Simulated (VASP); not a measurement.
Wanted: the native input for a VASP 6.6.1 run.

```yaml
Task: single point
Functional: PBE
Potentials_or_basis: VASP PAW PBE potentials, release 64 (Hf_pv, H)
Cutoff: 520 eV
k_mesh: 3 × 2 × 3
Occupations: fermi-dirac, width 0.1 eV
Spin: no spin polarisation
Dipole_correction: no
Further_INCAR_settings: ALGO = Normal; EDIFF = 1e-06; NBANDS = 72
```

The structure of Hf12H (a cell with a defect) lies in POSCAR:

```
Hf12H
1.0
    6.4000000000      0.0000000000      0.0000000000
   -4.8000000000      8.3138440000      0.0000000000
    0.0000000000      0.0000000000      5.0624000000
Hf H
12 1
Direct
    0.0166474056      0.0165507075     -0.0122471555
    0.1978438375      0.2124167834      0.5386575537
    0.0512667016      0.3625639355      0.0011654551
    0.1613311268      0.5685456691      0.5640802781
   -0.0333484890      0.6693895146      0.0150323957
    0.1793975637      0.8896967516      0.4703697851
    0.5132406442      0.0037166923     -0.0470132743
    0.7000183622      0.2182744829      0.5046223135
    0.5320158059      0.3360419079      0.0054717130
    0.6364588042      0.5387159057      0.5194769279
    0.4815558953      0.6508661938      0.0096001896
    0.6993412833      0.8759967110      0.4775600506
    0.8418995467      0.7979702289      0.7777141277
```

The input as run:

INCAR

```
  PREC = Accurate
  ENCUT = 520
  EDIFF = 1E-6
  ISMEAR = -1
  SIGMA = 0.1
  LREAL = False
  LASPH = True
  NELM = 100
  ALGO = Normal
  ISIF = 2
  LWAVE = False
  LCHARG = True
  GGA = PE
  LELF = True
  LVHAR = True
  NBANDS = 72
```

KPOINTS

```
Automatic mesh
0
Gamma
  3 2 3
```

Potentials or basis: VASP PAW PBE potentials, release 64 (Hf_pv, H).

Launch:

```console
$ cat potpaw_PBE.64/Hf_pv/POTCAR potpaw_PBE.64/H/POTCAR > POTCAR
$ mpirun -np 1 vasp_std > vasp.out
```

It gave:

| Quantity | Value |
| --- | --- |
| Pressure | 2.2 GPa |
| Largest force | 2.369 eV/Å |
| Band gap on the k mesh | zero (an odd number of electrons rules out a gap without spin polarisation) |

Caveat: the k points lie up to 0.41 Å⁻¹ apart, too coarse for converged energies and pressures of a metal; the atoms stand as in a frame of molecular dynamics; spin-orbit coupling is left out, which moves the levels of the heavy elements.

Run time: 6.3 min on 1 thread of Intel(R) Xeon(R) Platinum 8259CL CPU @ 2.50GHz (Skylake/Cascade Lake), on a shared host, peak memory 0.42 GiB.
